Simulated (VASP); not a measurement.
# BeSe (P1) in VASP: a series of runs

BeSe is run at these levels: PBEsol; tasks: single point.

Program: VASP 6.6.1. These are calculated values, not measurements. Logs are shortened: lines on timing, memory, paths and dates and some standing lists are left out, and cuts for length are marked.

## Step 1: The cell of the first run

The typed cell holds 24 atoms: a = 7.170 Å, b = 7.170 Å, c = 10.755 Å, α = 60.00°, β = 60.00°, γ = 60.00°.

## Step 2: Single point, PBEsol (atoms moved at random)

INCAR

```
ALGO = Normal ; EDIFF = 1E-5
EFERMI = MIDGAP ; ENCUT = 290
GGA = PS ; GGA_COMPAT = F
ISIF = 2 ; ISMEAR = 0
ISYM = 0 ; LASPH = T
LCHARG = F ; LREAL = Auto
LWAVE = F ; NELM = 120
NSIM = 4 ; PREC = Accurate
ROPT = -0.00025 -0.00025 ; SIGMA = 0.03
```

KPOINTS

```
k-points
0
Gamma
  1 1 1
```

POSCAR

```
BeSe
1.0
    0.0000000000      5.0700000000      5.0700000000
    5.0700000000      0.0000000000      5.0700000000
    7.6050000000      7.6050000000      0.0000000000
Se Be
12 12
Direct
    0.3717140000      0.3849260000      0.2480700000
    0.3663040000      0.3772870000      0.5835290000
    0.3760340000      0.3751250000      0.9211800000
    0.3694190000      0.8788500000      0.2502850000
    0.3789970000      0.8724030000      0.5830360000
    0.3860710000      0.8649500000      0.9162590000
    0.8772050000      0.3758220000      0.2509000000
    0.8780580000      0.3717620000      0.5833950000
    0.8735350000      0.3711600000      0.9199640000
    0.8733610000      0.8743860000      0.2546920000
    0.8791770000      0.8737640000      0.5820540000
    0.8752860000      0.8684870000      0.9173760000
    0.0099710000     -0.0123480000     -0.0006370000
    0.0040320000     -0.0009630000      0.3315140000
    0.0016700000     -0.0098800000      0.6686250000
   -0.0005980000      0.4996250000     -0.0000580000
    0.0026880000      0.4943520000      0.3307880000
   -0.0015500000      0.5044700000      0.6624980000
    0.5034260000     -0.0067740000      0.0030190000
    0.5021590000      0.0009990000      0.3352560000
    0.5050420000      0.0090180000      0.6587250000
    0.4944490000      0.5054290000      0.0002680000
    0.4970160000      0.5077690000      0.3338180000
    0.5095340000      0.4967760000      0.6597140000
```

Potentials or basis: VASP PAW PBE potentials, release 64 (Se, Be).

Started as:

```console
cat potpaw_PBE.64/Se/POTCAR potpaw_PBE.64/Be/POTCAR > POTCAR
mpirun -np 8 vasp_std > vasp.out
```

OUTCAR:

```text
EDIFF = 1E-5
   EFERMI = MIDGAP
   ENCUT = 290
   GGA = PS
   ISIF = 2
   ISMEAR = 0
   ISYM = 0
   LASPH = T
   LREAL = Auto
   NELM = 120
   PREC = Accurate

 Found      1 irreducible k-points:

 Following reciprocal coordinates:
            Coordinates               Weight
  0.000000  0.000000  0.000000      1.000000
   k-points           NKPTS =      1   k-points in BZ     NKDIM =      1   number of bands    NBANDS=     64
   number of dos      NEDOS =    301   number of ions     NIONS =     24
   total plane-waves  NPLWV =  96000
   dimension x,y,z NGX =    40 NGY =   40 NGZ =   60
   dimension x,y,z NGXF=    80 NGYF=   80 NGZF=  120
   ions per type =              12  12
   NGX,Y,Z   is equivalent  to a cutoff of   9.27,  9.27,  9.27 a.u.
   NGXF,Y,Z  is equivalent  to a cutoff of  18.55, 18.55, 18.55 a.u.
 SYSTEM =  unknown system
   PREC   = accura    normal or accurate (medium, high low for compatibility)
   ISTART =      0    job   : 0-new  1-cont  2-samecut
   ICHARG =      2    charge: 1-file 2-atom 10-const
   ISPIN  =      1    spin polarized calculation?
   LNONCOLLINEAR =      F non collinear calculations
   LSORBIT =      F    spin-orbit coupling
   LASPH  =      T    aspherical Exc in radial PAW
   ENCUT  =  290.0 eV  21.31 Ry    4.62 a.u.   9.96  9.96 14.93*2*pi/ulx,y,z
   NELM   =    120;   NELMIN=  2; NELMDL= -5     # of ELM steps
   EDIFF  = 0.1E-04   stopping-criterion for ELM
   LREAL  =      T    real-space projection
   EDIFFG = 0.1E-03   stopping-criterion for IOM
   NSW    =      0    number of steps for IOM
   IBRION =     -1    ionic relax: 0-MD 1-quasi-New 2-CG
   NFREE  =      0    steps in history (QN), initial steepest desc. (CG)
   ISIF   =      2    stress and relaxation
   ISYM   =      0    0-nonsym 1-usesym 2-fastsym
   POTIM  = 0.5000    time-step for ionic-motion
   TEBEG  =    0.0;   TEEND  =   0.0 temperature during run

   SCALEE = 1.0000    scale energy and forces
   PSTRESS=    0.0 pullay stress
   NELECT =      96.0000    total number of electrons
   NUPDOWN=      -1.0000    fix difference up-down
   EMIN   =  10.00;   EMAX   =-10.00  energy-range for DOS
   EFERMI =   0.00;   METHOD = MIDGAP
   ISMEAR =     0;   SIGMA  =   0.03  broadening in eV -4-tet -1-fermi 0-gaus
   EFERMI_NEDOS =   21; number of points for ismear=-14 and -15
   IALGO  =     38    algorithm
   IMIX   =      4    mixing-type and parameters
     AMIX     =   0.40;   BMIX     =  1.00
     AMIX_MAG =   1.60;   BMIX_MAG =  1.00
  volume/ion in A,a.u.               =      16.29       109.93
  Fermi-wavevector in a.u.,A,eV,Ry     =   1.025141  1.937235 14.298549  1.050914
  Thomas-Fermi vector in A             =   2.158965
   LORBIT       =      0    0 simple, 1 ext, 2 COOP (PROOUT), +10 PAW based schemes
   GGA     = PS    functional components
   LHFCALC =     F    Hartree Fock is set to
   AEXX    =    0.0000 exact exchange contribution
   IVDW    =     0    specifies the selected vdW correction
   LEPSILON=     F    determine dielectric tensor
   LRPA    =     F    only Hartree local field effects (RPA)

   CSHIFT  =0.1000    complex shift for real part using Kramers Kronig

   OMEGAMAX=  -1.0    maximum frequency
 non-spin polarized calculation
 Gauss-broadening in eV      SIGMA  =   0.03
  energy-cutoff  :      290.00
  volume of cell :      390.97
 maximum number of plane-waves:      4361
 NGX is ok and might be reduce to    40
   NGX = 19   NGY = 19   NGZ = 29

 number of electron      96.0000015 magnetization

 Free energy of the ion-electron system (eV)
  ---------------------------------------------------
  ext. energy  EPLUGINS =         0.00000000
  ---------------------------------------------------
  free energy    TOTEN  =      -101.65103721 eV

  energy without entropy =     -101.65103721  energy(sigma->0) =     -101.65103721

 E-fermi :   5.0552     XC(G=0):  -9.6917

 val. band max:        3.9870950638   @ k =   0.0000   0.0000   0.0000
 cond. band min:       6.1233210280   @ k =   0.0000   0.0000   0.0000
 fundamental gap:      2.1362259642
 Fermi energy:         5.0552080459

 k-point     1 :       0.0000    0.0000    0.0000
  band No.  band energies     occupation
      1     -10.2566      2.00000
      2      -9.2881      2.00000
      3      -9.2051      2.00000
      4      -8.7996      2.00000
      5      -8.7561      2.00000
      6      -8.6848      2.00000
[... 52 lines left out ...]
     59       8.2901      0.00000
     60       8.3477      0.00000
 [bands above 60 left out]

------------------------ aborting loop because EDIFF is reached ----------------------------------------

  FORCE on cell =-STRESS in cart. coord.  units (eV):
  Direction    XX          YY          ZZ          XY          YZ          ZX
  --------------------------------------------------------------------------------------
  -------------------------------------------------------------------------------------
  Total       22.2566553     22.2944414     21.5991360    -10.2925448     12.4179531     11.9556208
  in kB       91.2064076     91.3612525     88.5119336    -42.1782167     50.8880095     48.9934002
  external PRESSURE =      90.3598646 kB  Pullay stress =       0.0000000 kB

 VOLUME and BASIS-vectors are now :
 -----------------------------------------------------------------------------
  energy-cutoff  :      290.00
  volume of cell :      390.97
      direct lattice vectors                 reciprocal lattice vectors
     0.000000000  5.070000000  5.070000000    -0.098619329  0.098619329  0.098619329
     5.070000000  0.000000000  5.070000000     0.098619329 -0.098619329  0.098619329
     7.605000000  7.605000000  0.000000000     0.065746220  0.065746220 -0.065746220

 POSITION                                       TOTAL-FORCE (eV/Angst)
 -----------------------------------------------------------------------------------
      3.83815      3.77116      3.83616        -0.177409      0.471154     -0.128673
      6.35058      6.29490      3.77001         0.063380      0.314487      0.341782
      8.90746      8.91207      3.80838        -0.474901     -0.381326     -0.230552
      6.35919      3.77637      6.32872         0.028385      0.535362      0.343933
      8.85707      6.35550      6.34460         0.074392      0.077695     -0.080494
     11.35345      8.92553      6.34268         0.472242     -0.631369      0.418714
[... 16 lines left out ...]
      5.11307      5.05856      5.09426        -0.315200     -0.040213     -0.032797
      7.53578      7.60046      5.10199         0.435099      0.054832     -0.280346
 -----------------------------------------------------------------------------------
    total drift:                               -0.000481     -0.001977      0.002415

  FREE ENERGIE OF THE ION-ELECTRON SYSTEM (eV)
  ---------------------------------------------------
  free  energy   TOTEN  =      -101.6510372087 eV

  energy  without entropy=     -101.6510372087  energy(sigma->0) =     -101.65103721
```

Run time: 14 s. Hardware: 8 MPI ranks of AMD EPYC 7R43 (Zen 3), shared host; peak memory 0.12 GiB.

What came out:

```yaml
Free_energy: -101.6510 eV
Pressure: 9.0 GPa
Largest_force: 0.893 eV/Å
```

Forces in eV/Å, atoms in the order of the input:
```
Se  -0.177  0.471 -0.129
Se   0.063  0.314  0.342
Se  -0.475 -0.381 -0.231
Se   0.028  0.535  0.344
Se   0.074  0.078 -0.080
Se   0.472 -0.631  0.419
Se  -0.102 -0.241 -0.422
Se  -0.305  0.063 -0.223
Se  -0.307  0.011 -0.022
Se  -0.419 -0.082 -0.117
Se   0.125 -0.222 -0.009
Se   0.204  0.139  0.173
Be   0.342 -0.202  0.145
Be   0.264 -0.220 -0.031
Be   0.161 -0.044  0.442
Be  -0.279  0.151 -0.038
Be   0.547  0.098  0.294
Be   0.207  0.215 -0.400
Be   0.094 -0.367  0.204
Be  -0.016 -0.482  0.084
Be  -0.114  0.247 -0.431
Be  -0.508  0.534 -0.001
Be  -0.315 -0.040 -0.033
Be   0.435  0.055 -0.280
```

Levels at points of the mesh, in eV from the Fermi level:
| k point | band 45 | band 46 | band 47 | band 48 | band 49 | band 50 | band 51 | band 52 |
| --- | --- | --- | --- | --- | --- | --- | --- | --- |
| (0.00, 0.00, 0.00) | -2.07 | -1.24 | -1.20 | -1.07 | 1.07 | 1.90 | 1.95 | 2.03 |

Caveat: the k points lie up to 1.07 Å⁻¹ apart; the cell differs from its parent crystal (atoms moved at random); the cutoff is under 1.25 times the usual one of these potentials, so pressure, stress and relaxed cells hold a basis-set (Pulay) error; the PAW data sets were made with another functional, which shifts forces and pressure a little.

## Step 3: Single point, PBEsol (atoms moved at random)

INCAR

```
ALGO = Normal ; EDIFF = 1E-7
EFERMI = MIDGAP ; ENCUT = 400
GGA = PS ; GGA_COMPAT = F
ISIF = 2 ; ISMEAR = 0
ISYM = 0 ; LASPH = T
LCHARG = F ; LREAL = F
LWAVE = F ; NELM = 120
NSIM = 4 ; PREC = Accurate
SIGMA = 0.03
```

KPOINTS is that of step 2.

POSCAR is that of step 2.

Potentials or basis: VASP PAW PBE potentials, release 64 (Se, Be).

Started as:

```console
cat potpaw_PBE.64/Se/POTCAR potpaw_PBE.64/Be/POTCAR > POTCAR
mpirun -np 8 vasp_std > vasp.out
```

OUTCAR:

```text
EDIFF = 1E-7
   EFERMI = MIDGAP
   ENCUT = 400
   GGA = PS
   ISIF = 2
   ISMEAR = 0
   ISYM = 0
   LASPH = T
   LREAL = F
   NELM = 120
   PREC = Accurate

 ion  position               nearest neighbor table
   1  0.372  0.385  0.248-  17 2.16  22 2.18  23 2.21  20 2.25
   2  0.366  0.377  0.584-  18 2.15  21 2.16  23 2.19  24 2.21
   3  0.376  0.375  0.921-  22 2.15  16 2.21  19 2.24  24 2.30
   4  0.369  0.879  0.250-  14 2.14  19 2.17  23 2.17  20 2.24
[... 270 lines left out ...]
  Total       22.1709943     22.2099146     21.5156664    -10.2950832     12.4236377     11.9620460
  in kB       90.8553739     91.0148669     88.1698804    -42.1886191     50.9113049     49.0197302
  external PRESSURE =      90.0133737 kB  Pullay stress =       0.0000000 kB

 VOLUME and BASIS-vectors are now :
 -----------------------------------------------------------------------------
  energy-cutoff  :      400.00
  volume of cell :      390.97
      direct lattice vectors                 reciprocal lattice vectors
     0.000000000  5.070000000  5.070000000    -0.098619329  0.098619329  0.098619329
     5.070000000  0.000000000  5.070000000     0.098619329 -0.098619329  0.098619329
     7.605000000  7.605000000  0.000000000     0.065746220  0.065746220 -0.065746220

 POSITION                                       TOTAL-FORCE (eV/Angst)
 -----------------------------------------------------------------------------------
      3.83815      3.77116      3.83616        -0.177898      0.470920     -0.128501
      6.35058      6.29490      3.77001         0.063827      0.316331      0.342121
      8.90746      8.91207      3.80838        -0.476215     -0.382989     -0.230101
      6.35919      3.77637      6.32872         0.028841      0.534643      0.344776
      8.85707      6.35550      6.34460         0.074512      0.077799     -0.080464
     11.35345      8.92553      6.34268         0.472430     -0.632078      0.419304
[... 16 lines left out ...]
      5.11307      5.05856      5.09426        -0.315659     -0.039820     -0.032696
      7.53578      7.60046      5.10199         0.435743      0.054892     -0.280708
 -----------------------------------------------------------------------------------
    total drift:                                0.000153     -0.000213     -0.000103

  FREE ENERGIE OF THE ION-ELECTRON SYSTEM (eV)
  ---------------------------------------------------
  free  energy   TOTEN  =      -101.6690687963 eV

  energy  without entropy=     -101.6690687963  energy(sigma->0) =     -101.66906880
```

OSZICAR:

```text
N       E                     dE             d eps       ncg     rms          rms(c)
DAV:   1     0.386250713947E+03    0.38625E+03   -0.33246E+04   128   0.104E+03
DAV:   2    -0.582538801302E+02   -0.44450E+03   -0.41215E+03   168   0.197E+02
DAV:   3    -0.103539128384E+03   -0.45285E+02   -0.44822E+02   168   0.667E+01
DAV:   4    -0.104362881825E+03   -0.82375E+00   -0.82011E+00   152   0.104E+01
DAV:   5    -0.104389702348E+03   -0.26821E-01   -0.26760E-01   176   0.171E+00    0.124E+01
DAV:   6    -0.102402073305E+03    0.19876E+01   -0.13160E+00   144   0.315E+00    0.780E+00
DAV:   7    -0.101662132483E+03    0.73994E+00   -0.20193E+00   144   0.405E+00    0.128E+00
DAV:   8    -0.101666980838E+03   -0.48484E-02   -0.85830E-02   152   0.873E-01    0.398E-01
DAV:   9    -0.101668760063E+03   -0.17792E-02   -0.66829E-03   152   0.283E-01    0.982E-02
DAV:  10    -0.101668909035E+03   -0.14897E-03   -0.47027E-04   152   0.731E-02    0.571E-02
DAV:  11    -0.101669005571E+03   -0.96536E-04   -0.70983E-05   152   0.302E-02    0.343E-02
DAV:  12    -0.101669066443E+03   -0.60872E-04   -0.84558E-05   144   0.311E-02    0.109E-02
DAV:  13    -0.101669068569E+03   -0.21264E-05   -0.85665E-06   168   0.110E-02    0.909E-03
DAV:  14    -0.101669068742E+03   -0.17255E-06   -0.19099E-06   144   0.430E-03    0.349E-03
DAV:  15    -0.101669068796E+03   -0.54523E-07   -0.16937E-07    96   0.159E-03
   1 F= -.10166907E+03 E0= -.10166907E+03  d E =0.000000E+00
```

stdout:

```text
POSCAR found type information on POSCAR SeBe
 POSCAR found :  2 types and      24 ions
 scaLAPACK will be used
 -----------------------------------------------------------------------------
|                                                                             |
|           W    W    AA    RRRRR   N    N  II  N    N   GGGG   !!!           |
[... 32 lines left out ...]
|                                                                             |
 -----------------------------------------------------------------------------

 LDA part: xc-table for (Slater+PW92), standard interpolation
 POSCAR, INCAR and KPOINTS ok, starting setup
 FFT: planning ... GRIDC
 FFT: planning ... GRID_SOFT
 FFT: planning ... GRID
 WAVECAR not read
 entering main loop
```

It took 16 s on 8 MPI ranks of AMD EPYC 7R43 (Zen 3), shared host; peak memory 0.14 GiB.

Results:

```yaml
Free_energy: -101.6691 eV
Pressure: 9.0 GPa
Largest_force: 0.894 eV/Å
```

Forces in eV/Å, atoms in the order of the input:
```
Se  -0.178  0.471 -0.129
Se   0.064  0.316  0.342
Se  -0.476 -0.383 -0.230
Se   0.029  0.535  0.345
Se   0.075  0.078 -0.080
Se   0.472 -0.632  0.419
Se  -0.102 -0.242 -0.423
Se  -0.305  0.064 -0.223
Se  -0.308  0.012 -0.023
Se  -0.418 -0.081 -0.117
Se   0.125 -0.222 -0.009
Se   0.203  0.139  0.172
Be   0.342 -0.202  0.145
Be   0.264 -0.220 -0.031
Be   0.162 -0.044  0.442
Be  -0.279  0.151 -0.038
Be   0.548  0.099  0.294
Be   0.207  0.216 -0.400
Be   0.094 -0.367  0.204
Be  -0.016 -0.483  0.084
Be  -0.114  0.247 -0.431
Be  -0.509  0.534 -0.001
Be  -0.316 -0.040 -0.033
Be   0.436  0.055 -0.281
```

Stress tensor (GPa, compression positive):
```
 9.09 -4.22  4.90
-4.22  9.10  5.09
 4.90  5.09  8.82
```

Caveat: the k points lie up to 1.07 Å⁻¹ apart; the cell differs from its parent crystal (atoms moved at random); the PAW data sets were made with another functional, which shifts forces and pressure a little.
